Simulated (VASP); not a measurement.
A run of VASP 6.6.1 is set up as follows.

The input INCAR:

```
PREC     = Accurate       # precision mode
ENCUT    = 680            # plane-wave cutoff, eV
EDIFF    = 1E-6           # SCF threshold, eV
ISMEAR   = -1             # smearing method
SIGMA    = 0.05           # smearing width, eV
LREAL    = False          # projectors in reciprocal space
LASPH    = True           # aspherical terms in the spheres
NELM     = 200            # most SCF steps
ALGO     = Normal         # electronic algorithm
ISIF     = 2              # what is computed and relaxed
LWAVE    = False          # write WAVECAR
LCHARG   = False          # write CHGCAR
ISPIN    = 2              # spin polarisation
MAGMOM   = 0 0 4 4        # initial moments
LORBIT   = 11             # projections on sites
LMAXMIX  = 4              # l up to which the mixer works
NBANDS   = 42             # bands
GGA_COMPAT= False
```

File KPOINTS:

```
Automatic mesh
0
Gamma
  7 7 5
```

Contents of POSCAR:

```
MnSb
1.0
    4.0939120434      0.0000000000      0.0000000000
   -2.0469560217      3.5454318304      0.0000000000
    0.0000000000      0.0000000000      5.7018823159
Sb Mn
2 2
Direct
    0.6666666667      0.3333333333      0.7500000000
    0.3333333333      0.6666666667      0.2500000000
    0.0000000000      0.0000000000      0.5000000000
    0.0000000000      0.0000000000      0.0000000000
```

Potentials or basis: VASP PAW LDA potentials, release 64 (Sb_d_GW, Mn_sv).

Command:

```sh
$ cat potpaw_LDA.64/Sb_d_GW/POTCAR potpaw_LDA.64/Mn_sv/POTCAR > POTCAR
$ mpirun -np 1 vasp_std > vasp.out
```

What does it give for the net moment?

6.11 μB per cell.

Predict the pressure.

-10.2 GPa.

Estimate the site moments.

Sb -0.11; Mn +2.91 μB.

Stress tensor (GPa, compression positive):
```
 -9.72   0.00   0.00
  0.00  -9.72   0.00
  0.00   0.00 -11.02
```

Caveat: the cell stands under tension; the run started ferromagnetic, and an antiferromagnetic order may lie lower in energy.

Timing: the LDA single point behind this (4 atoms in its input) took 3.6 min (wall time) on one MPI rank of Intel Xeon Platinum 8488C (Sapphire Rapids). The host was shared, so the time is rough.
